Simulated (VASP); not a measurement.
# Hf (P6_3/mmc) in VASP: single point with PBE

Aim: the single point of Hf with PBE.

Program: VASP 6.6.1. These are calculated values, not measurements. Logs are shortened: lines on timing, memory, paths and dates and some standing lists are left out, and cuts for length are marked.

## Step 1: The cell of the first run

The structure is hexagonal, space group P6_3/mmc (No. 194). Conventional cell: a = 3.206 Å, b = 3.206 Å, c = 5.061 Å, α = 90.00°, β = 90.00°, γ = 120.00°. Within 4.1 Å of Hf (site symmetry -6m2) lie 12 Hf at 3.14 to 3.21 Å.

## Step 2: Single point, PBE

INCAR reads:

```
SYSTEM = Hf
PREC = Accurate
ENCUT = 520
EDIFF = 1E-7
ISMEAR = 1
SIGMA = 0.1
LREAL = Auto
LASPH = .TRUE.
NELM = 100
ALGO = Normal
ISIF = 2
LWAVE = .FALSE.
LCHARG = .FALSE.
GGA = PE
NBANDS = 204
LUSENCCL = .FALSE.
```

KPOINTS reads:

```
Automatic mesh
0
G
  3 3 3
  0 0 0
```

POSCAR reads:

```
Hf
1.0
    9.6169400360      0.0000000000      0.0000000000
   -4.8084700180      8.3285143778      0.0000000000
    0.0000000000      0.0000000000     10.1215442020
Hf
36
Direct
    0.1111111111      0.2222222222      0.1250000000
    0.2222222222      0.1111111111      0.3750000000
    0.1111111111      0.2222222222      0.6250000000
    0.2222222222      0.1111111111      0.8750000000
    0.1111111111      0.5555555556      0.1250000000
    0.2222222222      0.4444444444      0.3750000000
    0.1111111111      0.5555555556      0.6250000000
    0.2222222222      0.4444444444      0.8750000000
    0.1111111111      0.8888888889      0.1250000000
    0.2222222222      0.7777777778      0.3750000000
    0.1111111111      0.8888888889      0.6250000000
    0.2222222222      0.7777777778      0.8750000000
    0.4444444444      0.2222222222      0.1250000000
    0.5555555556      0.1111111111      0.3750000000
    0.4444444444      0.2222222222      0.6250000000
    0.5555555556      0.1111111111      0.8750000000
    0.4444444444      0.5555555556      0.1250000000
    0.5555555556      0.4444444444      0.3750000000
    0.4444444444      0.5555555556      0.6250000000
    0.5555555556      0.4444444444      0.8750000000
    0.4444444444      0.8888888889      0.1250000000
    0.5555555556      0.7777777778      0.3750000000
    0.4444444444      0.8888888889      0.6250000000
    0.5555555556      0.7777777778      0.8750000000
    0.7777777778      0.2222222222      0.1250000000
    0.8888888889      0.1111111111      0.3750000000
    0.7777777778      0.2222222222      0.6250000000
    0.8888888889      0.1111111111      0.8750000000
    0.7777777778      0.5555555556      0.1250000000
    0.8888888889      0.4444444444      0.3750000000
    0.7777777778      0.5555555556      0.6250000000
    0.8888888889      0.4444444444      0.8750000000
    0.7777777778      0.8888888889      0.1250000000
    0.8888888889      0.7777777778      0.3750000000
    0.7777777778      0.8888888889      0.6250000000
    0.8888888889      0.7777777778      0.8750000000
```

Potentials or basis: VASP PAW PBE potentials, release 64 (Hf_pv).

Run with:

```
cat potpaw_PBE.64/Hf_pv/POTCAR > POTCAR
mpirun -np 1 vasp_std > vasp.out
```

OUTCAR:

```text
SYSTEM = Hf
   PREC = Accurate
   ENCUT = 520
   EDIFF = 1E-7
   ISMEAR = 1
   LREAL = Auto
   LASPH = .TRUE.
   NELM = 100
   ISIF = 2
   GGA = PE

 ion  position               nearest neighbor table
   1  0.111  0.222  0.125-   6 3.14   8 3.14   2 3.14   4 3.14  26 3.14  28 3.14   9 3.21  33 3.21
                            13 3.21  25 3.21  17 3.21   5 3.21
   2  0.222  0.111  0.375-   9 3.14  11 3.14  13 3.14  15 3.14   1 3.14   3 3.14   6 3.21  10 3.21
                            34 3.21  26 3.21  18 3.21  14 3.21
   3  0.111  0.222  0.625-   6 3.14   8 3.14   2 3.14   4 3.14  26 3.14  28 3.14  11 3.21  35 3.21
                            15 3.21  27 3.21  19 3.21   7 3.21
   4  0.222  0.111  0.875-   9 3.14  11 3.14  13 3.14  15 3.14   1 3.14   3 3.14   8 3.21  12 3.21
                            36 3.21  28 3.21  20 3.21  16 3.21
   5  0.111  0.556  0.125-  10 3.14  12 3.14  30 3.14  32 3.14   6 3.14   8 3.14   9 3.21  21 3.21
                            17 3.21  29 3.21  25 3.21   1 3.21
   6  0.222  0.444  0.375-   1 3.14   3 3.14  17 3.14  19 3.14   5 3.14   7 3.14   2 3.21  26 3.21
                            30 3.21  10 3.21  22 3.21  18 3.21
   7  0.111  0.556  0.625-  10 3.14  12 3.14  30 3.14  32 3.14   6 3.14   8 3.14  11 3.21  23 3.21
                            19 3.21  31 3.21  27 3.21   3 3.21
   8  0.222  0.444  0.875-   1 3.14   3 3.14  17 3.14  19 3.14   5 3.14   7 3.14   4 3.21  28 3.21
                            32 3.21  12 3.21  24 3.21  20 3.21
   9  0.111  0.889  0.125-   2 3.14   4 3.14  10 3.14  12 3.14  34 3.14  36 3.14   5 3.21  13 3.21
[... 41 lines left out ...]
  30  0.889  0.444  0.375-  25 3.14  27 3.14   5 3.14   7 3.14  29 3.14  31 3.14  26 3.21  14 3.21
                            18 3.21   6 3.21  10 3.21  34 3.21
  31  0.778  0.556  0.625-  34 3.14  36 3.14  18 3.14  20 3.14  30 3.14  32 3.14  35 3.21  11 3.21
                             7 3.21  27 3.21  15 3.21  19 3.21
  32  0.889  0.444  0.875-  25 3.14  27 3.14   5 3.14   7 3.14  29 3.14  31 3.14  16 3.21  28 3.21
                            20 3.21   8 3.21  12 3.21  36 3.21
  33  0.778  0.889  0.125-  26 3.14  28 3.14  22 3.14  24 3.14  34 3.14  36 3.14  29 3.21  25 3.21
                             1 3.21   9 3.21  17 3.21  21 3.21
  34  0.889  0.778  0.375-  29 3.14  31 3.14   9 3.14  11 3.14  33 3.14  35 3.14   2 3.21  26 3.21
                            22 3.21  10 3.21  18 3.21  30 3.21
  35  0.778  0.889  0.625-  26 3.14  28 3.14  22 3.14  24 3.14  34 3.14  36 3.14  31 3.21   3 3.21
                            27 3.21  11 3.21  19 3.21  23 3.21
  36  0.889  0.778  0.875-  29 3.14  31 3.14   9 3.14  11 3.14  33 3.14  35 3.14   4 3.21  28 3.21
                            24 3.21  12 3.21  20 3.21  32 3.21

  LATTYP: Found a hexagonal cell.
 ALAT       =     9.6169400360
 C/A-ratio  =     1.0524703455

  Lattice vectors:

 A1 = (   9.6169400360,   0.0000000000,   0.0000000000)
 A2 = (  -4.8084700180,   8.3285143778,   0.0000000000)
 A3 = (   0.0000000000,   0.0000000000,  10.1215442020)

Analysis of symmetry for initial positions (statically):
=====================================================================
 Subroutine PRICEL returns following result:

  LATTYP: Found a hexagonal cell.
 ALAT       =     3.2056466783
 C/A-ratio  =     1.5787055184

  Lattice vectors:

 A1 = (   3.2056466783,   0.0000000000,   0.0000000000)
 A2 = (  -1.6028233392,   2.7761714590,   0.0000000000)
 A3 = (   0.0000000000,   0.0000000000,   5.0607721010)

  18 primitive cells build up your supercell.

 Routine SETGRP: Setting up the symmetry group for a
 hexagonal supercell.

 Subroutine GETGRP returns: Found 24 space group operations
 (whereof 12 operations were pure point group operations)
 out of a pool of 24 trial point group operations.

The static configuration has the point symmetry D_3d.
 The point group associated with its full space group is D_6h.

Analysis of symmetry for dynamics (positions and initial velocities):
=====================================================================
 Subroutine PRICEL returns following result:

  LATTYP: Found a hexagonal cell.
 ALAT       =     3.2056466783
 C/A-ratio  =     1.5787055184

  Lattice vectors:

 A1 = (   3.2056466783,   0.0000000000,   0.0000000000)
 A2 = (  -1.6028233392,   2.7761714590,   0.0000000000)
 A3 = (   0.0000000000,   0.0000000000,   5.0607721010)

  18 primitive cells build up your supercell.

 Routine SETGRP: Setting up the symmetry group for a
 hexagonal supercell.

 Subroutine GETGRP returns: Found 24 space group operations
 (whereof 12 operations were pure point group operations)
 out of a pool of 24 trial point group operations.

The dynamic configuration has the point symmetry D_3d.
 The point group associated with its full space group is D_6h.

 Subroutine INISYM returns: Found 24 space group operations
 (whereof 12 operations are pure point group operations),
 and found    18 'primitive' translations

----------------------------------------------------------------------------------------

                                     Primitive cell

  volume of cell :      45.0380

  direct lattice vectors                    reciprocal lattice vectors
     3.205646678  0.000000000  0.000000000     0.311949538  0.180104150 -0.000000000
    -1.602823339  2.776171459  0.000000000     0.000000000  0.360208299  0.000000000
     0.000000000  0.000000000  5.060772101     0.000000000 -0.000000000  0.197598307

  length of vectors
     3.205646678  3.205646678  5.060772101     0.360208299  0.360208299  0.197598307

  position of ions in fractional coordinates (direct lattice)
     0.333333333  0.666666667  0.250000000
     0.666666667  0.333333333  0.750000000

  ion indices of the primitive-cell ions
   primitive index   ion index
                 1           1
                 2           2

----------------------------------------------------------------------------------------

 KPOINTS: Automatic mesh

Automatic generation of k-mesh.
 Grid dimensions read from file:
 generate k-points for:    3    3    3

 Generating k-lattice:

  Cartesian coordinates                     Fractional coordinates (reciprocal lattice)
     0.034661060  0.020011572 -0.000000000     0.333333333 -0.000000000  0.000000000
     0.000000000  0.040023144  0.000000000     0.000000000  0.333333333  0.000000000
     0.000000000 -0.000000000  0.032933051     0.000000000  0.000000000  0.333333333

  Length of vectors
     0.040023144  0.040023144  0.032933051

  Shift w.r.t. Gamma in fractional coordinates (k-lattice)
     0.000000000  0.000000000  0.000000000

 Subroutine IBZKPT returns following result:
 ===========================================

 Found      6 irreducible k-points:

 Following reciprocal coordinates:
            Coordinates               Weight
  0.000000  0.000000  0.000000      1.000000
  0.333333  0.000000  0.000000      6.000000
  0.333333  0.333333  0.000000      2.000000
  0.000000  0.000000  0.333333      2.000000
  0.333333  0.000000  0.333333     12.000000
  0.333333  0.333333  0.333333      4.000000
   k-points           NKPTS =      6   k-points in BZ     NKDIM =      6   number of bands    NBANDS=    204
   number of dos      NEDOS =    301   number of ions     NIONS =     36
   total plane-waves  NPLWV = 414720
   dimension x,y,z NGX =    72 NGY =   72 NGZ =   80
   dimension x,y,z NGXF=   144 NGYF=  144 NGZF=  160
   ions per type =              36
   NGX,Y,Z   is equivalent  to a cutoff of  12.45, 12.45, 13.14 a.u.
   NGXF,Y,Z  is equivalent  to a cutoff of  24.89, 24.89, 26.28 a.u.
 SYSTEM =  Hf
   PREC   = accura    normal or accurate (medium, high low for compatibility)
   ISTART =      0    job   : 0-new  1-cont  2-samecut
   ICHARG =      2    charge: 1-file 2-atom 10-const
   ISPIN  =      1    spin polarized calculation?
   LNONCOLLINEAR =      F non collinear calculations
   LSORBIT =      F    spin-orbit coupling
   LASPH  =      T    aspherical Exc in radial PAW
   ENCUT  =  520.0 eV  38.22 Ry    6.18 a.u.  17.88 17.88 18.82*2*pi/ulx,y,z
   NELM   =    100;   NELMIN=  2; NELMDL= -5     # of ELM steps
   EDIFF  = 0.1E-06   stopping-criterion for ELM
   LREAL  =      T    real-space projection
   EDIFFG = 0.1E-05   stopping-criterion for IOM
   NSW    =      0    number of steps for IOM
   IBRION =     -1    ionic relax: 0-MD 1-quasi-New 2-CG
   NFREE  =      0    steps in history (QN), initial steepest desc. (CG)
   ISIF   =      2    stress and relaxation
   ISYM   =      2    0-nonsym 1-usesym 2-fastsym
   POTIM  = 0.5000    time-step for ionic-motion
   TEBEG  =    0.0;   TEEND  =   0.0 temperature during run
   PSTRESS=    0.0 pullay stress
   NELECT =     360.0000    total number of electrons
   NUPDOWN=      -1.0000    fix difference up-down
   EMIN   =  10.00;   EMAX   =-10.00  energy-range for DOS
   EFERMI =   0.00;   METHOD = LEGACY
   ISMEAR =     1;   SIGMA  =   0.10  broadening in eV -4-tet -1-fermi 0-gaus
   EFERMI_NEDOS =   21; number of points for ismear=-14 and -15
   IALGO  =     38    algorithm
   IMIX   =      4    mixing-type and parameters
     AMIX     =   0.40;   BMIX     =  1.00
     AMIX_MAG =   1.60;   BMIX_MAG =  1.00
  volume/ion in A,a.u.               =      22.52       151.97
  Fermi-wavevector in a.u.,A,eV,Ry     =   1.248989  2.360247 21.224726  1.559973
  Thomas-Fermi vector in A             =   2.383050
   LORBIT       =      0    0 simple, 1 ext, 2 COOP (PROOUT), +10 PAW based schemes
   GGA     = PE    functional components
   LHFCALC =     F    Hartree Fock is set to
   AEXX    =    0.0000 exact exchange contribution
   IVDW    =     0    specifies the selected vdW correction
   LEPSILON=     F    determine dielectric tensor
   LRPA    =     F    only Hartree local field effects (RPA)
 non-spin polarized calculation
 Methfessel and Paxton  Order N= 1 SIGMA  =   0.10
  energy-cutoff  :      520.00
  volume of cell :      810.68
 maximum number of plane-waves:     21832
 NGX is ok and might be reduce to    72

 number of electron     360.0000087 magnetization

 Free energy of the ion-electron system (eV)
  ---------------------------------------------------
  ext. energy  EPLUGINS =         0.00000000
  ---------------------------------------------------
  free energy    TOTEN  =      -357.41831361 eV

  energy without entropy =     -357.42595583  energy(sigma->0) =     -357.42086102

 E-fermi :   4.8048     XC(G=0): -11.2533

 val. band max:        4.7901010531   @ k =   0.0000   0.0000   0.3333
 cond. band min:       4.8336331710   @ k =   0.0000   0.0000   0.3333
 fundamental gap:      0.0435321180
 Fermi energy:         4.8048321683

 k-point     1 :       0.0000    0.0000    0.0000
  band No.  band energies     occupation
      1     -26.2129      2.00000
      2     -26.0089      2.00000
      3     -26.0089      2.00000
      4     -26.0089      2.00000
      5     -26.0089      2.00000
      6     -25.9992      2.00000
[... 1159 lines left out ...]
    191       5.2513     -0.00000
    192       5.2513     -0.00000
 [bands above 192 left out]

------------------------ aborting loop because EDIFF is reached ----------------------------------------

  FORCE on cell =-STRESS in cart. coord.  units (eV):
  Direction    XX          YY          ZZ          XY          YZ          ZX
  --------------------------------------------------------------------------------------
  -------------------------------------------------------------------------------------
  Total       -2.4026617     -2.4026617     -2.0428885      0.0000000      0.0000000      0.0000000
  in kB       -4.7484512     -4.7484512     -4.0374208      0.0000000      0.0000000      0.0000000
  external PRESSURE =      -4.5114410 kB  Pullay stress =       0.0000000 kB

 VOLUME and BASIS-vectors are now :
 -----------------------------------------------------------------------------
  energy-cutoff  :      520.00
  volume of cell :      810.68
      direct lattice vectors                 reciprocal lattice vectors
     9.616940036  0.000000000  0.000000000     0.103983179  0.060034717 -0.000000000
    -4.808470018  8.328514378  0.000000000     0.000000000  0.120069433  0.000000000
     0.000000000  0.000000000 10.121544202     0.000000000 -0.000000000  0.098799154

 POSITION                                       TOTAL-FORCE (eV/Angst)
 -----------------------------------------------------------------------------------
      0.00000      1.85078      1.26519         0.000000      0.000000     -0.000000
      1.60282      0.92539      3.79558        -0.000000     -0.000000      0.000000
      0.00000      1.85078      6.32597         0.000000      0.000000      0.000000
      1.60282      0.92539      8.85635        -0.000000      0.000000      0.000000
     -1.60282      4.62695      1.26519         0.000000     -0.000000     -0.000000
      0.00000      3.70156      3.79558        -0.000000     -0.000000      0.000000
[... 28 lines left out ...]
      3.20565      7.40312      6.32597         0.000000      0.000000     -0.000000
      4.80847      6.47773      8.85635        -0.000000     -0.000000     -0.000000
 -----------------------------------------------------------------------------------
    total drift:                               -0.000000      0.000000      0.000000

  FREE ENERGIE OF THE ION-ELECTRON SYSTEM (eV)
  ---------------------------------------------------
  free  energy   TOTEN  =      -357.4183136125 eV

  energy  without entropy=     -357.4259558341  energy(sigma->0) =     -357.42086102
```

Run time: 4.7 min. Hardware: 1 × NVIDIA H100 80GB with 1 thread of AMD EPYC 7R13 (Zen 3), shared host; peak memory 2 GiB.

What came out:

* Free energy: -357.4183 eV
* Pressure: -0.5 GPa
* Band gap on the k mesh: zero (bands 180 and 181 overlap by 0.08 eV)

Levels at points of the mesh, in eV from the Fermi level:
| k point | band 178 | band 179 | band 180 | band 181 | band 182 | band 183 |
| --- | --- | --- | --- | --- | --- | --- |
| (0.00, 0.00, 0.00) | -0.13 | -0.13 | -0.13 | 0.23 | 0.23 | 0.44 |

Caveat: spin-orbit coupling is left out, which moves the levels of the heavy elements.

The gap in the log of VASP goes by the Fermi energy; the results here count the filled bands.